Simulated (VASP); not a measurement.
A run of VASP 6.6.1 is set up as follows.

The input INCAR:

```
SYSTEM = CaS
ALGO = Normal
EDIFF = 1E-8
ENCUT = 500
GGA = PS
GGA_COMPAT = .False.
IBRION = 6
ISIF = 3
ISMEAR = 0
LASPH = .True.
LCHARG = .False.
LREAL = .False.
LWAVE = .False.
NBANDS = 15
NELM = 120
NFREE = 2
NSW = 1
POTIM = 0.015
PREC = Accurate
SIGMA = 0.01
```

The input KPOINTS:

```
k-points
0
Gamma
  8 8 8
  0 0 0
```

Contents of POSCAR:

```
CaS
1.0
    0.0000000000      2.7670000000      2.7670000000
    2.7670000000      0.0000000000      2.7670000000
    2.7670000000      2.7670000000      0.0000000000
Ca S
1 1
Direct
    0.0000000000      0.0000000000      0.0000000000
    0.5000000000      0.5000000000      0.5000000000
```

Potentials or basis: VASP PAW PBE potentials, release 64 (Ca_sv, S).

Command:

```console
$ cat potpaw_PBE.64/Ca_sv/POTCAR potpaw_PBE.64/S/POTCAR > POTCAR
$ mpirun -np 1 vasp_std > vasp.out
```

(1) Predict the elastic constants C11, C12, C44.

(2) Estimate the Voigt bulk modulus.

(3) Predict the highest phonon frequency at Γ, LO-TO splitting left out.

## Answers

(1) 179, 27, 34 GPa.

(2) 78 GPa.

(3) 259 cm⁻¹.

Pressure term: the cell is under a pressure of 3.9 GPa, the mean of the first three numbers on OUTCAR's first "in kB" line. With IBRION = 6, VASP's tables follow a convention in which the nine constants of the upper-left block (C11, C12, …, C33) lack the cell's pressure, while stability, moduli and sound speeds follow from the slopes of stress against strain, which include it. So 3.9 GPa was added to those nine, and the others, such as C44, are unchanged. That makes C11 179 GPa in place of 175, and the Voigt bulk modulus 78 GPa in place of 74.

Caveat: the cell is under stress, which shifts elastic constants; the PAW data sets were made with another functional, which shifts forces and pressure a little.

Cost: the PBEsol elastic-constant run behind this (2 atoms in its input) took 5.5 min on one MPI rank of Intel Xeon 6975P-C (Granite Rapids). The host was shared with other jobs.
